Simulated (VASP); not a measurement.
A run of VASP 6.6.1:

File INCAR:

```
  PREC = Accurate
  ENCUT = 1340
  EDIFF = 1E-6
  ISMEAR = -1
  SIGMA = 0.05
  LREAL = False
  LASPH = True
  NELM = 200
  ALGO = Normal
  ISIF = 2
  LWAVE = False
  LCHARG = True
  ISPIN = 2
  MAGMOM = 3 0
  LORBIT = 11
  LMAXMIX = 4
  GGA = PE
  LELF = True
  LVHAR = True
  NBANDS = 22
  GGA_COMPAT = False
```

KPOINTS

```
Automatic mesh
0
Gamma
  11 11 11
```

POSCAR

```
FeO
1.0
    0.0000000000      2.1114000555      2.1114000555
    2.1114000555      0.0000000000      2.1114000555
    2.1114000555      2.1114000555      0.0000000000
Fe O
1 1
Direct
    0.0000000000      0.0000000000      0.0000000000
    0.5000000000      0.5000000000      0.5000000000
```

Potentials or basis: VASP PAW PBE potentials, release 64 (Fe_sv, O_h).

Run with:

```sh
$ cat potpaw_PBE.64/Fe_sv/POTCAR potpaw_PBE.64/O_h/POTCAR > POTCAR
$ mpirun -np 1 vasp_std > vasp.out
```

Hardware: 1 thread of Intel(R) Xeon(R) Platinum 8488C (Sapphire Rapids), on a shared host.

Question: Estimate the wall time of this run.

Answer: Run time: 2 min on 1 thread of Intel(R) Xeon(R) Platinum 8488C (Sapphire Rapids), with other jobs on the host, peak memory 0.32 GiB. Counts: scf iterations 14, k points 56.
